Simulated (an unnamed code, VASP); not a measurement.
# In2GeO3 in VASP and in the unnamed code

```xyz
6
Lattice="3.5505 0.0000 0.0000 0.0000 3.5505 0.0000 0.0000 0.0000 7.8220" Properties=species:S:1:pos:R:3 pbc="T T T"
In    0.0000    1.7752    5.7218
In    1.7752    0.0000    2.1002
Ge    0.0000    0.0000    0.0000
O     0.0000    1.7752    2.9997
O     1.7752    0.0000    4.8223
O     1.7752    1.7752    0.0000
```

Change from the starting cell: species swapped into the Ti2CuSb3 type (P-4m2, No. 115).

Alike in both runs: task relaxation of cell and atoms; functional PBE; k mesh 6 × 6 × 2; occupations gaussian, width 0.1 eV; no spin polarisation.

|  | VASP | unnamed code |
| --- | --- | --- |
| version | VASP 6.6.1 | unnamed code |
| potentials or method | VASP PAW PBE potentials, release 64 (In_d, Ge_d, O), cutoff 600 eV | scalar-relativistic, plane waves, PAW |
| valence electrons in the cell | 58 | 58 |

|  | VASP | unnamed code | unnamed code less VASP |
| --- | --- | --- | --- |
| gap on the k mesh at the Fermi level, each at its own relaxed structure (eV) | none | none | - |
| relaxed volume (Å³/atom) | 13.89 | 13.86 | -0.036 |
| relaxed length of the cell vector where the two differ most in proportion (Å) | 8.065 | 8.053 | -0.0126 |

A gap of «none» marks a metal or a gap that the smearing closes.

The k mesh is coarse, so the values compare programs but aren't converged. Noted on VASP's run: the volume moved by over 15 %.

Run times:

- unnamed code: 42 s of wall time on 1 thread of an Arm Neoverse V2, started by `dft run input.yaml --threads 1 --pin off --max-ram 2560MiB --backend cpu --events-out ev --progress --plain --runs-dir out`.

Each run was timed once on a host shared with other jobs, which can slow it. The unnamed code's time covers its whole relaxation, of 7 steps. The unnamed code was a development build. These times show the scale of the cost.
